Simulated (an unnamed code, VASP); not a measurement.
**InSe: VASP beside the unnamed code**

File INCAR:

```
  PREC = Accurate
  ENCUT = 520
  EDIFF = 1E-6
  ISMEAR = 0
  SIGMA = 0.03
  LREAL = F
  LASPH = T
  NELM = 60
  ALGO = Normal
  ISIF = 2
  LWAVE = F
  LCHARG = T
  GGA = PE
  IVDW = 12
  LELF = T
  LVHAR = T
  NBANDS = 48
```

Contents of KPOINTS:

```
regular mesh
0
Gamma
  9 9 2
```

POSCAR

```
InSe
1.0
   -4.0317714892      0.0000000000      0.0000000000
   -2.0158857446     -3.4916165319      0.0000000000
   -2.0156841560     -1.1637557901     16.7623717322
In Se
4 4
Direct
    0.2777861569      0.2777861569      0.1666581952
    0.4444694902      0.4444694902      0.6666581952
    0.2222305098      0.2222305098      0.3333418048
    0.3889138431      0.3889138431      0.8333418048
    0.1367292841      0.1367292841      0.5898711349
    0.6367126174      0.6367126174      0.0898711349
    0.0299873826      0.0299873826      0.9101288651
    0.5299707159      0.5299707159      0.4101288651
```

Input for the unnamed code:

```yaml
crystal:
  lattice:
    - [-4.0317714892, 0.0, 0.0]
    - [-2.0158857446, -3.4916165319, 0.0]
    - [-2.015684156, -1.1637557901, 16.7623717322]
  atoms:
    - { symbol: In, position: [0.2777861569, 0.2777861569, 0.1666581952] }
    - { symbol: In, position: [0.4444694902, 0.4444694902, 0.6666581952] }
    - { symbol: In, position: [0.2222305098, 0.2222305098, 0.3333418048] }
    - { symbol: In, position: [0.3889138431, 0.3889138431, 0.8333418048] }
    - { symbol: Se, position: [0.1367292841, 0.1367292841, 0.5898711349] }
    - { symbol: Se, position: [0.6367126174, 0.6367126174, 0.0898711349] }
    - { symbol: Se, position: [0.0299873826, 0.0299873826, 0.9101288651] }
    - { symbol: Se, position: [0.5299707159, 0.5299707159, 0.4101288651] }
basis:
  ecutwfc: 420
kpoints:
  mp_grid: { grid: [9, 9, 2] }
hamiltonian:
  xc: pbe
  dispersion: d3bj
scf:
  occupations: { method: gaussian, width: 0.03 }
output:
  forces: true
  stress: true
  eigenvalues: true
```

Alike in both runs: task single point; functional PBE; dispersion D3(BJ); k mesh 9 × 9 × 2; occupations gaussian, width 0.03 eV; no spin polarisation.

|  | VASP | unnamed code |
| --- | --- | --- |
| version | VASP 6.6.1 | unnamed code |
| potentials or method | VASP PAW PBE potentials, release 64 (In_d, Se) | scalar-relativistic, plane waves, PAW |
| plane-wave cutoff (eV) | 520 | 420 |
| valence electrons in the cell | 76 | 116 |

|  | VASP | unnamed code | unnamed code less VASP |
| --- | --- | --- | --- |
| gap on the k mesh at the Fermi level (eV) | 0.34 | 0.35 | +0.013 |
| least direct gap on the mesh (eV) | 0.34 | 0.35 | +0.013 |
| pressure (GPa) | 0.0 | 0.0 | -0.04 |
| traceless stress, the component that is largest in VASP (GPa) | -0.10 | -0.10 | +0.003 |
| rms of the force components (eV/Å) | 0.014 | 0.009 | -0.0050 |

Atom by atom the forces differ by 0.008 eV/Å (rms over components). VASP's potentials hold 76 valence electrons a cell and the unnamed code's 116, so a difference there can come from the potentials and not from the codes.

Run times:

|  | VASP | unnamed code |
| --- | --- | --- |
| wall time | not given | 23 s |
| run on | 1 core | 2 threads |
| processor | Intel Xeon Platinum 8488C (Sapphire Rapids) | Arm Neoverse V1 |
| launch command | `mpirun -np 1 vasp_std > vasp.out` | `dft run input.yaml --threads 2 --pin off --max-ram 5120MiB --backend cpu --events-out ev --progress --plain --runs-dir out` |

Each run was timed once on a host shared with other jobs, which can slow it. A run may also have computed things that aren't shown. The unnamed code was a development build.
